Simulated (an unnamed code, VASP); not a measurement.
# Si3N4: VASP beside the unnamed code

```
CELL_PARAMETERS angstrom
0.00000 3.84543 3.84543
3.84543 0.00000 3.84543
3.84543 3.84543 0.00000
ATOMIC_POSITIONS crystal
Si 0.62500 0.62500 0.12500
Si 0.62500 0.12500 0.62500
Si 0.12500 0.62500 0.62500
Si 0.62500 0.62500 0.62500
Si 0.25000 0.25000 0.25000
Si 0.00000 0.00000 0.00000
N 0.86757 0.86757 0.86757
N 0.85271 0.38243 0.38243
N 0.38243 0.38243 0.85271
N 0.38243 0.85271 0.38243
N 0.86757 0.86757 0.39729
N 0.86757 0.39729 0.86757
N 0.38243 0.38243 0.38243
N 0.39729 0.86757 0.86757
```

Alike in both runs: functional LDA; k mesh 8 × 8 × 8; occupations gaussian, width 0.02 eV; no spin polarisation.

The unnamed code relaxed the structure, and its values are those at the end. VASP's run is a single point on that final structure, the one shown.

|  | VASP | unnamed code |
| --- | --- | --- |
| version | VASP 6.6.1 | unnamed code |
| potentials or method | VASP PAW LDA potentials, release 64 (Si, N), cutoff 600 eV | scalar-relativistic, plane waves, PAW |
| valence electrons in the cell | 64 | 64 |

|  | VASP | unnamed code | unnamed code less VASP |
| --- | --- | --- | --- |
| gap on the k mesh at the Fermi level (eV) | 3.35 | 3.36 | +0.011 |
| least direct gap on the mesh (eV) | 3.38 | 3.39 | +0.013 |
| pressure (GPa) | 0.6 | 0.0 | -0.63 |
| rms of the force components (eV/Å) | 0.006 | 0.000 | -0.0063 |

LDA's correlation is that of Perdew and Zunger in VASP and of Perdew and Wang (1992) in the unnamed code.

Time and hardware:

- unnamed code: 4.9 s of wall time on 8 threads of an Intel Xeon Platinum 8375C (Ice Lake), started by `dft run input.yaml --threads 8 --pin off --max-ram 22528MiB --backend cpu --events-out ev --progress --plain --runs-dir out`.

Each time is that of a single run on a host shared with other jobs, which can slow it. The unnamed code's time covers its whole relaxation, of 4 steps. The unnamed code was a development build. These times show the scale of the cost.
